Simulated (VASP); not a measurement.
# CuO2 (fluorite type) (Fm-3m) in VASP: further runs

CuO2 (fluorite type) is run at these levels: r2SCAN; tasks: single point.

Everything below comes from runs of VASP 6.6.1. Logs are shortened: lines on timing, memory, paths and dates and some standing lists are left out, and cuts for length are marked.

**1. The cell of the first run**

The structure is cubic, space group Fm-3m (No. 225). Conventional cell: a = 4.752 Å, b = 4.752 Å, c = 4.752 Å, α = 90.00°, β = 90.00°, γ = 90.00°. Within 2.7 Å of Cu (site symmetry m-3m) lie 8 O at 2.06 Å. Within 2.7 Å of O (site symmetry -43m) lie 4 Cu at 2.06 Å and 6 O at 2.38 Å.

**2. Single point, r2SCAN**

File POSCAR:

```
CuO2
1.0
    0.0000000000      2.3758435629      2.3758435629
    2.3758435629      0.0000000000      2.3758435629
    2.3758435629      2.3758435629      0.0000000000
Cu O
1 2
Direct
    0.0000000000      0.0000000000      0.0000000000
    0.2500000000      0.2500000000      0.2500000000
    0.7500000000      0.7500000000      0.7500000000
```

File INCAR.step1:

```
SYSTEM = CuO2
PREC     = Accurate       ! precision mode
ENCUT    = 520            ! plane-wave cutoff, eV
ISMEAR   = -1             ! smearing method
SIGMA    = 0.1            ! smearing width, eV
LREAL    = .FALSE.        ! projectors in reciprocal space
LASPH    = .TRUE.         ! aspherical terms in the spheres
NELM     = 80             ! most SCF steps
NBANDS   = 18             ! bands
GGA      = PE             ! functional
ALGO     = Normal         ! electronic algorithm
EDIFF    = 1E-4           ! SCF threshold, eV
LWAVE    = .TRUE.         ! write WAVECAR
LCHARG   = .FALSE.        ! write CHGCAR
```

File INCAR.step2:

```
SYSTEM = CuO2
PREC     = Accurate       ! precision mode
ENCUT    = 520            ! plane-wave cutoff, eV
EDIFF    = 1E-7           ! SCF threshold, eV
ISMEAR   = -1             ! smearing method
SIGMA    = 0.1            ! smearing width, eV
LREAL    = .FALSE.        ! projectors in reciprocal space
LASPH    = .TRUE.         ! aspherical terms in the spheres
NELM     = 80             ! most SCF steps
ALGO     = Normal         ! electronic algorithm
ISIF     = 2              ! what is computed and relaxed
LWAVE    = .FALSE.        ! write WAVECAR
LCHARG   = .FALSE.        ! write CHGCAR
METAGGA  = R2SCAN         ! meta-GGA
LMIXTAU  = .TRUE.       
NBANDS   = 18             ! bands
ISTART   = 1
```

File KPOINTS:

```
regular mesh
0
G
  12 12 12
  0 0 0
```

Potentials or basis: VASP PAW PBE potentials, release 64 (Cu, O).

The run is started by

```console
> cat potpaw_PBE.64/Cu/POTCAR potpaw_PBE.64/O/POTCAR > POTCAR
> cp INCAR.step1 INCAR
> mpirun -np 1 vasp_std > vasp.out
> cp INCAR.step2 INCAR
> mpirun -np 1 vasp_std > vasp.out
```

OUTCAR:

```text
SYSTEM = CuO2
   PREC = Accurate
   ENCUT = 520
   EDIFF = 1E-7
   ISMEAR = -1
   LREAL = .FALSE.
   LASPH = .TRUE.
   NELM = 80
   ISIF = 2
   METAGGA = R2SCAN
   ISTART = 1

 ion  position               nearest neighbor table
   1  0.000  0.000  0.000-   3 2.06   3 2.06   3 2.06   2 2.06   3 2.06   2 2.06   2 2.06   2 2.06

   2  0.250  0.250  0.250-   1 2.06   1 2.06   1 2.06   1 2.06
   3  0.750  0.750  0.750-   1 2.06   1 2.06   1 2.06   1 2.06

  LATTYP: Found a face centered cubic cell.
 ALAT       =     4.7516871258

  Lattice vectors:

 A1 = (   0.0000000000,   2.3758435629,   2.3758435629)
 A2 = (   2.3758435629,   0.0000000000,   2.3758435629)
 A3 = (   2.3758435629,   2.3758435629,   0.0000000000)

Analysis of symmetry for initial positions (statically):
=====================================================================
 Subroutine PRICEL returns:
 Original cell was already a primitive cell.

 Routine SETGRP: Setting up the symmetry group for a
 face centered cubic supercell.

 Subroutine GETGRP returns: Found 48 space group operations
 (whereof 48 operations were pure point group operations)
 out of a pool of 48 trial point group operations.

The static configuration has the point symmetry O_h .

Analysis of symmetry for dynamics (positions and initial velocities):
=====================================================================
 Subroutine PRICEL returns:
 Original cell was already a primitive cell.

 Routine SETGRP: Setting up the symmetry group for a
 face centered cubic supercell.

 Subroutine GETGRP returns: Found 48 space group operations
 (whereof 48 operations were pure point group operations)
 out of a pool of 48 trial point group operations.

The dynamic configuration has the point symmetry O_h .

 Subroutine INISYM returns: Found 48 space group operations
 (whereof 48 operations are pure point group operations),
 and found     1 'primitive' translations

----------------------------------------------------------------------------------------

                                     Primitive cell

  volume of cell :      26.8215

  direct lattice vectors                    reciprocal lattice vectors
     0.000000000  2.375843563  2.375843563    -0.210451567  0.210451567  0.210451567
     2.375843563  0.000000000  2.375843563     0.210451567 -0.210451567  0.210451567
     2.375843563  2.375843563  0.000000000     0.210451567  0.210451567 -0.210451567

  length of vectors
     3.359950189  3.359950189  3.359950189     0.364512806  0.364512806  0.364512806

  position of ions in fractional coordinates (direct lattice)
     0.000000000  0.000000000  0.000000000
     0.250000000  0.250000000  0.250000000
     0.750000000  0.750000000  0.750000000

  ion indices of the primitive-cell ions
   primitive index   ion index
                 1           1
                 2           2
                 3           3

----------------------------------------------------------------------------------------

 KPOINTS: regular mesh

Automatic generation of k-mesh.
 Grid dimensions read from file:
 generate k-points for:   12   12   12

 Generating k-lattice:

  Cartesian coordinates                     Fractional coordinates (reciprocal lattice)
    -0.017537631  0.017537631  0.017537631     0.083333333  0.000000000  0.000000000
     0.017537631 -0.017537631  0.017537631     0.000000000  0.083333333  0.000000000
     0.017537631  0.017537631 -0.017537631     0.000000000  0.000000000  0.083333333

  Length of vectors
     0.030376067  0.030376067  0.030376067

  Shift w.r.t. Gamma in fractional coordinates (k-lattice)
     0.000000000  0.000000000  0.000000000

 Subroutine IBZKPT returns following result:
 ===========================================

 Found     72 irreducible k-points:

 Following reciprocal coordinates:
            Coordinates               Weight
  0.000000  0.000000  0.000000      1.000000
  0.083333  0.000000  0.000000      8.000000
  0.166667  0.000000  0.000000      8.000000
  0.250000  0.000000  0.000000      8.000000
  0.333333  0.000000  0.000000      8.000000
  0.416667  0.000000  0.000000      8.000000
[... 16 lines left out ...]
  0.500000  0.166667  0.000000     24.000000
 -0.416667  0.166667  0.000000     24.000000
 [... further k-points ...]
   k-points           NKPTS =     72   k-points in BZ     NKDIM =     72   number of bands    NBANDS=     18
   number of dos      NEDOS =    301   number of ions     NIONS =      3
   total plane-waves  NPLWV =  21952
   dimension x,y,z NGX =    28 NGY =   28 NGZ =   28
   dimension x,y,z NGXF=    56 NGYF=   56 NGZF=   56
   ions per type =               1   2
   NGX,Y,Z   is equivalent  to a cutoff of  13.85, 13.85, 13.85 a.u.
   NGXF,Y,Z  is equivalent  to a cutoff of  27.71, 27.71, 27.71 a.u.
 SYSTEM =  CuO2
   PREC   = accura    normal or accurate (medium, high low for compatibility)
   ISTART =      1    job   : 0-new  1-cont  2-samecut
   ICHARG =      0    charge: 1-file 2-atom 10-const
   ISPIN  =      1    spin polarized calculation?
   LNONCOLLINEAR =      F non collinear calculations
   LSORBIT =      F    spin-orbit coupling
   LASPH  =      T    aspherical Exc in radial PAW
   ENCUT  =  520.0 eV  38.22 Ry    6.18 a.u.   6.25  6.25  6.25*2*pi/ulx,y,z
   NELM   =     80;   NELMIN=  2; NELMDL=  0     # of ELM steps
   EDIFF  = 0.1E-06   stopping-criterion for ELM
   LREAL  =      F    real-space projection
   EDIFFG = 0.1E-05   stopping-criterion for IOM
   NSW    =      0    number of steps for IOM
   IBRION =     -1    ionic relax: 0-MD 1-quasi-New 2-CG
   NFREE  =      0    steps in history (QN), initial steepest desc. (CG)
   ISIF   =      2    stress and relaxation
   ISYM   =      2    0-nonsym 1-usesym 2-fastsym
   POTIM  = 0.5000    time-step for ionic-motion
   TEBEG  =    0.0;   TEEND  =   0.0 temperature during run
   PSTRESS=    0.0 pullay stress
   NELECT =      23.0000    total number of electrons
   NUPDOWN=      -1.0000    fix difference up-down
   EMIN   =  10.00;   EMAX   =-10.00  energy-range for DOS
   EFERMI =   0.00;   METHOD = LEGACY
   ISMEAR =    -1;   SIGMA  =   0.10  broadening in eV -4-tet -1-fermi 0-gaus
   EFERMI_NEDOS =   21; number of points for ismear=-14 and -15
   IALGO  =     38    algorithm
   IMIX   =      4    mixing-type and parameters
     AMIX     =   0.40;   BMIX     =  1.00
     AMIX_MAG =   1.60;   BMIX_MAG =  1.00
  volume/ion in A,a.u.               =       8.94        60.33
  Fermi-wavevector in a.u.,A,eV,Ry     =   1.555331  2.939150 32.913251  2.419056
  Thomas-Fermi vector in A             =   2.659288
   LORBIT       =      0    0 simple, 1 ext, 2 COOP (PROOUT), +10 PAW based schemes
   METAGGA = R2SCAN    functional components
   LHFCALC =     F    Hartree Fock is set to
   AEXX    =    0.0000 exact exchange contribution
   IVDW    =     0    specifies the selected vdW correction
   LEPSILON=     F    determine dielectric tensor
   LRPA    =     F    only Hartree local field effects (RPA)
 non-spin polarized calculation
  energy-cutoff  :      520.00
  volume of cell :       26.82
 maximum number of plane-waves:       745
 NGX is ok and might be reduce to    28

 number of electron      23.0000007 magnetization

 Free energy of the ion-electron system (eV)
  ---------------------------------------------------
  ext. energy  EPLUGINS =         0.00000000
  ---------------------------------------------------
  free energy    TOTEN  =       -22.23300409 eV

  energy without entropy =      -22.03836818  energy(sigma->0) =      -22.13568614

 E-fermi :   4.5209     XC(G=0): -12.9330

 val. band max:        4.5161581187   @ k =   0.5000   0.2500   0.0833
 cond. band min:       4.5242692873   @ k =   0.4167   0.1667   0.0000
 fundamental gap:      0.0081111686
 Fermi energy:         4.5208693721

 k-point     1 :       0.0000    0.0000    0.0000
  band No.  band energies     occupation
      1     -16.7306      2.00000
      2     -12.4260      2.00000
      3      -1.7587      2.00000
      4      -1.7586      2.00000
      5      -1.7586      2.00000
      6       1.2974      2.00000
[... 10 lines left out ...]
     17      17.3688      0.00000
     18      23.9775      0.00000

 k-point     2 :       0.0833    0.0000    0.0000
  band No.  band energies     occupation
      1     -16.6587      2.00000
      2     -12.5147      2.00000
      3      -1.7115      2.00000
      4      -1.7115      2.00000
      5      -1.6207      2.00000
      6       1.2547      2.00000
[... 10 lines left out ...]
     17      17.5698      0.00000
     18      24.6140      0.00000

 k-point     3 :       0.1667    0.0000    0.0000
  band No.  band energies     occupation
      1     -16.4478      2.00000
      2     -12.7645      2.00000
      3      -1.5772      2.00000
      4      -1.5772      2.00000
      5      -1.2352      2.00000
      6       1.1505      2.00000
[... 10 lines left out ...]
     17      18.1492      0.00000
     18      25.1174      0.00000

 k-point     4 :       0.2500    0.0000    0.0000
  band No.  band energies     occupation
      1     -16.1140      2.00000
      2     -13.1386      2.00000
      3      -1.3796      2.00000
      4      -1.3796      2.00000
      5      -0.6750      2.00000
      6       1.0439      2.00000
[... 375 lines left out ...]
      4      -1.1701      2.00000
      5      -0.7916      2.00000
      6       0.9078      2.00000
[... 10 lines left out ...]
     17      21.4051      0.00000
     18      22.9797      0.00000

 k-point    23 :       0.5000    0.1667    0.0000
  band No.  band energies     occupation
      1     -14.9219      2.00000
      2     -14.2465      2.00000
      3      -1.5211      2.00000
      4      -0.9394      2.00000
      5      -0.7986      2.00000
      6       0.9943      2.00000
[... 10 lines left out ...]
     17      22.0427      0.00000
     18      22.7125      0.00000

 k-point    24 :      -0.4167    0.1667    0.0000
  band No.  band energies     occupation
      1     -14.7420      2.00000
      2     -14.4320      2.00000
      3      -1.6413      2.00000
      4      -0.7400      2.00000
      5      -0.6666      2.00000
      6       0.6120      2.00000
[... 10 lines left out ...]
     17      21.9326      0.00000
     18      22.8168      0.00000

 [... further k-points ...]

------------------------ aborting loop because EDIFF is reached ----------------------------------------

  FORCE on cell =-STRESS in cart. coord.  units (eV):
  Direction    XX          YY          ZZ          XY          YZ          ZX
  --------------------------------------------------------------------------------------
  -------------------------------------------------------------------------------------
  Total        0.5778190      0.5778190      0.5778190     -0.0000000     -0.0000000     -0.0000000
  in kB       34.5158746     34.5158746     34.5158746     -0.0000000     -0.0000000     -0.0000000
  external PRESSURE =      34.5158746 kB  Pullay stress =       0.0000000 kB

 VOLUME and BASIS-vectors are now :
 -----------------------------------------------------------------------------
  energy-cutoff  :      520.00
  volume of cell :       26.82
      direct lattice vectors                 reciprocal lattice vectors
     0.000000000  2.375843563  2.375843563    -0.210451567  0.210451567  0.210451567
     2.375843563  0.000000000  2.375843563     0.210451567 -0.210451567  0.210451567
     2.375843563  2.375843563  0.000000000     0.210451567  0.210451567 -0.210451567

 POSITION                                       TOTAL-FORCE (eV/Angst)
 -----------------------------------------------------------------------------------
      0.00000      0.00000      0.00000         0.000000     -0.000000     -0.000000
      1.18792      1.18792      1.18792        -0.000000     -0.000000     -0.000000
      3.56377      3.56377      3.56377         0.000000      0.000000      0.000000
 -----------------------------------------------------------------------------------
    total drift:                               -0.000000     -0.000000      0.000000

  FREE ENERGIE OF THE ION-ELECTRON SYSTEM (eV)
  ---------------------------------------------------
  free  energy   TOTEN  =       -22.2330040883 eV

  energy  without entropy=      -22.0383681829  energy(sigma->0) =      -22.13568614
```

Wall time 95 s (1 thread of Intel Xeon 6975P-C (Granite Rapids), shared host); peak memory 0.18 GiB.

What came out:

```
Free energy            : -22.2330 eV
Pressure               : 3.5 GPa
Band gap on the k mesh : zero (an odd number of electrons rules out a gap without spin polarisation)
```

Caveat: the cell stands under pressure; the PAW data sets were made with another functional, which shifts forces and pressure a little; an odd number of electrons without spin polarisation forces a metal; a magnetic or distorted state may lie lower; semilocal functionals often make such compounds metallic where correlation or magnetic order opens a gap, which also shifts bond lengths.

(Part 1 of 3 ends here.)
